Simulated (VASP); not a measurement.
# Se (I4_1/amd) in VASP: relaxation of cell and atoms with PBEsol

Aim: the relaxation of cell and atoms of Se with PBEsol.

Program: VASP 6.6.1. These are calculated values, not measurements. Logs are shortened: lines on timing, memory, paths and dates and some standing lists are left out, and cuts for length are marked.

**1. The cell of the first run**

It takes space group I4_1/amd (No. 141, tetragonal). The conventional cell has a = 4.813 Å, b = 4.813 Å, c = 2.500 Å, α = 90.00°, β = 90.00°, γ = 90.00°. Se (site symmetry -4m2) has 10 Se at 2.49 to 3.05 Å within 3.3 Å.

**2. Relaxation of cell and atoms, PBEsol, target pressure 65 GPa, at which the enthalpy is minimised**

INCAR reads:

```
SYSTEM = Se
PREC = Accurate
ENCUT = 600
EDIFF = 1E-6
ISMEAR = -1
SIGMA = 0.05
LREAL = .False.
LASPH = .True.
NELM = 100
ALGO = Normal
ISIF = 3
LWAVE = .False.
LCHARG = .False.
GGA = PS
IBRION = 2
NSW = 32
EDIFFG = -0.005
PSTRESS = 650.0
```

KPOINTS reads:

```
Automatic mesh
0
Gamma
  16 16 16
  0 0 0
```

POSCAR reads:

```
Se
1.0
   -2.4063205186      2.4063205186      1.2500864417
    2.4063205186     -2.4063205186      1.2500864417
    2.4063205186      2.4063205186     -1.2500864417
Se
2
Direct
   -0.3750000000     -0.1250000000     -0.2500000000
    0.3750000000      0.1250000000      0.2500000000
```

Potentials or basis: VASP PAW PBE potentials, release 64 (Se).

Started as:

```console
$ cat potpaw_PBE.64/Se/POTCAR > POTCAR
$ mpirun -np 1 vasp_std > vasp.out
```

OUTCAR:

```text
SYSTEM = Se
   PREC = Accurate
   ENCUT = 600
   EDIFF = 1E-6
   ISMEAR = -1
   LREAL = .False.
   LASPH = .True.
   NELM = 100
   ISIF = 3
   GGA = PS
   IBRION = 2
   NSW = 32
   EDIFFG = -0.005
   PSTRESS = 650.0

 ion  position               nearest neighbor table
   1  0.625  0.875  0.750-   2 2.49   2 2.49   2 2.49   2 2.49
   2  0.375  0.125  0.250-   1 2.49   1 2.49   1 2.49   1 2.49

  LATTYP: Found a body centered tetragonal cell.
 ALAT       =     4.8126410372
 C/A-ratio  =     0.5195012186

  Lattice vectors:

 A1 = (  -2.4063205186,   2.4063205186,   1.2500864417)
 A2 = (   2.4063205186,  -2.4063205186,   1.2500864417)
 A3 = (   2.4063205186,   2.4063205186,  -1.2500864417)

Analysis of symmetry for initial positions (statically):
=====================================================================
 Subroutine PRICEL returns:
 Original cell was already a primitive cell.

 Routine SETGRP: Setting up the symmetry group for a
 body centered tetragonal supercell.

 Subroutine GETGRP returns: Found 16 space group operations
 (whereof  4 operations were pure point group operations)
 out of a pool of 16 trial point group operations.

The static configuration has the point symmetry C_2h.
 The point group associated with its full space group is D_4h.

Analysis of symmetry for dynamics (positions and initial velocities):
=====================================================================
 Subroutine PRICEL returns:
 Original cell was already a primitive cell.

 Routine SETGRP: Setting up the symmetry group for a
 body centered tetragonal supercell.

 Subroutine GETGRP returns: Found 16 space group operations
 (whereof  4 operations were pure point group operations)
 out of a pool of 16 trial point group operations.

The dynamic configuration has the point symmetry C_2h.
 The point group associated with its full space group is D_4h.

 Subroutine INISYM returns: Found 16 space group operations
 (whereof  4 operations are pure point group operations),
 and found     1 'primitive' translations

----------------------------------------------------------------------------------------

                                     Primitive cell

  volume of cell :      28.9539

  direct lattice vectors                    reciprocal lattice vectors
    -2.406320519  2.406320519  1.250086442     0.000000000  0.207786118  0.399972341
     2.406320519 -2.406320519  1.250086442     0.207786118  0.000000000  0.399972341
     2.406320519  2.406320519 -1.250086442     0.207786118  0.207786118  0.000000000

  length of vectors
     3.625392805  3.625392805  3.625392805     0.450724910  0.450724910  0.293853947

  position of ions in fractional coordinates (direct lattice)
     0.625000000  0.875000000  0.750000000
     0.375000000  0.125000000  0.250000000

  ion indices of the primitive-cell ions
   primitive index   ion index
                 1           1
                 2           2

----------------------------------------------------------------------------------------

 KPOINTS: Automatic mesh

Automatic generation of k-mesh.
 Grid dimensions read from file:
 generate k-points for:   16   16   16

 Generating k-lattice:

  Cartesian coordinates                     Fractional coordinates (reciprocal lattice)
     0.000000000  0.012986632  0.024998271     0.062500000  0.000000000  0.000000000
     0.012986632  0.000000000  0.024998271     0.000000000  0.062500000  0.000000000
     0.012986632  0.012986632  0.000000000     0.000000000  0.000000000  0.062500000

  Length of vectors
     0.028170307  0.028170307  0.018365872

  Shift w.r.t. Gamma in fractional coordinates (k-lattice)
     0.000000000  0.000000000  0.000000000

 Subroutine IBZKPT returns following result:
 ===========================================

 Found    349 irreducible k-points:

 Following reciprocal coordinates:
            Coordinates               Weight
  0.000000  0.000000  0.000000      1.000000
  0.062500  0.000000  0.000000      8.000000
  0.125000  0.000000  0.000000      8.000000
  0.187500  0.000000 -0.000000      8.000000
  0.250000  0.000000  0.000000      8.000000
  0.312500  0.000000  0.000000      8.000000
[... 16 lines left out ...]
 -0.125000  0.062500  0.000000     16.000000
 -0.062500  0.062500  0.000000      4.000000
 [... further k-points ...]
   k-points           NKPTS =    349   k-points in BZ     NKDIM =    349   number of bands    NBANDS=     10
   number of dos      NEDOS =    301   number of ions     NIONS =      2
   total plane-waves  NPLWV =  27000
   dimension x,y,z NGX =    30 NGY =   30 NGZ =   30
   dimension x,y,z NGXF=    60 NGYF=   60 NGZF=   60
   ions per type =               2
   NGX,Y,Z   is equivalent  to a cutoff of  13.76, 13.76, 13.76 a.u.
   NGXF,Y,Z  is equivalent  to a cutoff of  27.51, 27.51, 27.51 a.u.
 SYSTEM =  Se
   PREC   = accura    normal or accurate (medium, high low for compatibility)
   ISTART =      0    job   : 0-new  1-cont  2-samecut
   ICHARG =      2    charge: 1-file 2-atom 10-const
   ISPIN  =      1    spin polarized calculation?
   LNONCOLLINEAR =      F non collinear calculations
   LSORBIT =      F    spin-orbit coupling
   LASPH  =      T    aspherical Exc in radial PAW
   ENCUT  =  600.0 eV  44.10 Ry    6.64 a.u.   7.24  7.24  7.24*2*pi/ulx,y,z
   NELM   =    100;   NELMIN=  2; NELMDL= -5     # of ELM steps
   EDIFF  = 0.1E-05   stopping-criterion for ELM
   LREAL  =      F    real-space projection
   EDIFFG = -.5E-02   stopping-criterion for IOM
   NSW    =     32    number of steps for IOM
   IBRION =      2    ionic relax: 0-MD 1-quasi-New 2-CG
   NFREE  =      1    steps in history (QN), initial steepest desc. (CG)
   ISIF   =      3    stress and relaxation
   ISYM   =      2    0-nonsym 1-usesym 2-fastsym
   POTIM  = 0.5000    time-step for ionic-motion
   TEBEG  =    0.0;   TEEND  =   0.0 temperature during run
   PSTRESS=  650.0 pullay stress
   NELECT =      12.0000    total number of electrons
   NUPDOWN=      -1.0000    fix difference up-down
   EMIN   =  10.00;   EMAX   =-10.00  energy-range for DOS
   EFERMI =   0.00;   METHOD = LEGACY
   ISMEAR =    -1;   SIGMA  =   0.05  broadening in eV -4-tet -1-fermi 0-gaus
   EFERMI_NEDOS =   21; number of points for ismear=-14 and -15
   IALGO  =     38    algorithm
   IMIX   =      4    mixing-type and parameters
     AMIX     =   0.40;   BMIX     =  1.00
     AMIX_MAG =   1.60;   BMIX_MAG =  1.00
  volume/ion in A,a.u.               =      14.48        97.70
  Fermi-wavevector in a.u.,A,eV,Ry     =   1.220580  2.306562 20.270171  1.489816
  Thomas-Fermi vector in A             =   2.355792
   LORBIT       =      0    0 simple, 1 ext, 2 COOP (PROOUT), +10 PAW based schemes
   GGA     = PS    functional components
   LHFCALC =     F    Hartree Fock is set to
   AEXX    =    0.0000 exact exchange contribution
   IVDW    =     0    specifies the selected vdW correction
   LEPSILON=     F    determine dielectric tensor
   LRPA    =     F    only Hartree local field effects (RPA)
 conjugate gradient relaxation of ions
 non-spin polarized calculation
  energy-cutoff  :      600.00
  volume of cell :       28.95
 maximum number of plane-waves:      1001
 NGX is ok and might be reduce to    30

--------------------------------------- Ionic step        1  -------------------------------------------

 number of electron      12.0000000 magnetization

 Free energy of the ion-electron system (eV)
  ---------------------------------------------------
  ext. energy  EPLUGINS =         0.00000000
  ---------------------------------------------------
  free energy    TOTEN  =        -4.98957363 eV

  energy without entropy =       -4.98188098  energy(sigma->0) =       -4.98572730

------------------------ aborting loop because EDIFF is reached ----------------------------------------

  FORCE on cell =-STRESS in cart. coord.  units (eV):
  Direction    XX          YY          ZZ          XY          YZ          ZX
  --------------------------------------------------------------------------------------
  -------------------------------------------------------------------------------------
  Total       11.9056480     11.9056480     11.9233718      0.0000000      0.0000000      0.0000000
  in kB      658.8046190    658.8046190    659.7853768      0.0000000      0.0000000      0.0000000
  external PRESSURE =       9.1315383 kB  Pullay stress =     650.0000000 kB
[... 61 lines left out ...]
  enthalpy is  TOTEN    =         6.7588642786 eV   P V=       11.8873654015

--------------------------------------- Ionic step        3  -------------------------------------------

 number of electron      12.0000000 magnetization

 Free energy of the ion-electron system (eV)
  ---------------------------------------------------
  ext. energy  EPLUGINS =         0.00000000
  ---------------------------------------------------
  free energy    TOTEN  =        -5.02543802 eV

  energy without entropy =       -5.01771300  energy(sigma->0) =       -5.02157551

 E-fermi :  10.8194     XC(G=0): -12.2020

 val. band max:       10.8136469469   @ k =  -0.3125   0.5000   0.1250
 cond. band min:      10.8303667623   @ k =  -0.3125   0.1250   0.0000
 fundamental gap:      0.0167198154
 Fermi energy:        10.8194204177

 k-point     1 :       0.0000    0.0000    0.0000
  band No.  band energies     occupation
      1      -9.9670      2.00000
      2      -1.2233      2.00000
      3       2.9442      2.00000
      4       2.9442      2.00000
      5      10.8719      0.51893
      6      13.3130      0.00000
      7      13.3130      0.00000
      8      14.9922      0.00000
      9      15.2612      0.00000
     10      18.8964      0.00000
[... 287 lines left out ...]
 k-point    24 :      -0.0625    0.0625    0.0000
  band No.  band energies     occupation
      1      -9.9206      2.00000
      2      -1.4653      2.00000
      3       2.9944      2.00000
      4       3.1116      2.00000
      5      11.0855      0.00971
      6      12.8653      0.00000
      7      13.0766      0.00000
      8      15.1412      0.00000
      9      15.2368      0.00000
     10      19.2183      0.00000

 [... further k-points ...]

------------------------ aborting loop because EDIFF is reached ----------------------------------------

  FORCE on cell =-STRESS in cart. coord.  units (eV):
  Direction    XX          YY          ZZ          XY          YZ          ZX
  --------------------------------------------------------------------------------------
  -------------------------------------------------------------------------------------
  Total       11.7851178     11.7851178     11.7798652      0.0000000      0.0000000      0.0000000
  in kB      650.1637357    650.1637357    649.8739594      0.0000000      0.0000000      0.0000000
  external PRESSURE =       0.0671436 kB  Pullay stress =     650.0000000 kB
[... 17 lines left out ...]
  FREE ENERGIE OF THE ION-ELECTRON SYSTEM (eV)
  ---------------------------------------------------
  free  energy   TOTEN  =        -5.0254380191 eV

  energy  without entropy=       -5.0177129964  energy(sigma->0) =       -5.02157551

  enthalpy is  TOTEN    =         6.7567118827 eV   P V=       11.7821499018

 reached required accuracy - stopping structural energy minimisation
```

It took 3.4 min on 1 thread of Intel Xeon Platinum 8375C at 2.90GHz (Ice Lake), shared host; peak memory 0.27 GiB.

Results:

```
Free energy                                                : -5.0254 eV
Relaxed volume                                             : 14.52 Å³/atom
Relaxed cell                                               : a = 3.629 Å, b = 3.629 Å, c = 3.629 Å, α = 96.83°, β = 96.83°, γ = 139.66°
Space group after relaxing (to 0.1 Å)                      : I4_1/amd (No. 141)
Energy change on relaxing (the run minimises the enthalpy) : -17.9 meV/atom
Ionic steps                                                : 3
Pressure after relaxing                                    : 65.0 GPa
Band gap on the k mesh                                     : zero (bands 6 and 7 overlap by 6.49 eV)
```

The path:
```tsv
step	energy change (eV)	largest force (eV/Å)	pressure (GPa)	volume (Å³)
1	0.0000	0.0000	65.91	28.95
2	-0.1389	0.0000	62.37	29.30
3	-0.0359	0.0000	65.01	29.04
```

Final structure:
```xyz
2
Lattice="-2.4087 2.4087 1.2514 2.4087 -2.4087 1.2514 2.4087 2.4087 -1.2514" Properties=species:S:1:pos:R:3 pbc="T T T"
Se    2.4087    1.2043    0.9386
Se    0.0000    1.2043    0.3129
```

Caveat: the cell is relaxed towards a set pressure, so the run minimises the enthalpy, not the energy; the PAW data sets were made with another functional, which shifts forces and pressure a little.
